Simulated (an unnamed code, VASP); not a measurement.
One calculation of MnNbB3, two programs

```
Mn Nb B
1.0
     3.42294    0.00000    0.00000
    -1.71147    2.96435    0.00000
     0.00000    0.00000    4.59021
Mn Nb B
1 1 3
Direct
  0.33333 0.66667 0.50000
  0.66667 0.33333 0.00000
  0.00000 0.00000 0.69371
  0.00000 0.00000 0.30629
  0.66667 0.33333 0.50000
```

Change from the starting cell: species swapped into the GaNi3As type (P-6m2, No. 187).

Alike in both runs: functional PBE; k mesh 12 × 12 × 8; occupations gaussian, width 0.1 eV; collinear spin.

The unnamed code relaxed the structure, and its values are those at the end. VASP's run is a single point on that final structure, the one shown.

|  | VASP | unnamed code |
| --- | --- | --- |
| version | VASP 6.6.1 | unnamed code |
| potentials or method | VASP PAW PBE potentials, release 64 (Mn_pv, Nb_sv, B) | scalar-relativistic, plane waves, PAW |
| plane-wave cutoff (eV) | 500 | 420 |
| valence electrons in the cell | 35 | 37 |

```csv
,VASP,unnamed code,unnamed code less VASP
gap on the k mesh at the Fermi level (eV),none,none,-
pressure (GPa),-0.1,0.0,+0.10
rms of the force components (eV/Å),0.008,0.000,-0.0080
net moment per atom (μB),0.00,0.00,0.000
```

A gap of «none» marks a metal or a gap that the smearing closes. VASP's potentials hold 35 valence electrons a cell and the unnamed code's 37, so a difference there can come from the potentials and not from the codes. The unnamed code's warnings: seeded moment not kept.

Run times:

- unnamed code: 171 s of wall time on 1 thread of an Intel Xeon at 2.7 GHz, started by `dft run input.yaml --threads 1 --pin off --max-ram 2560MiB --backend cpu --events-out ev --progress --plain --runs-dir out`.

Each time is that of a single run on a host shared with other jobs, which can slow it. The unnamed code's time covers its whole relaxation, of 5 steps. The unnamed code was a development build.
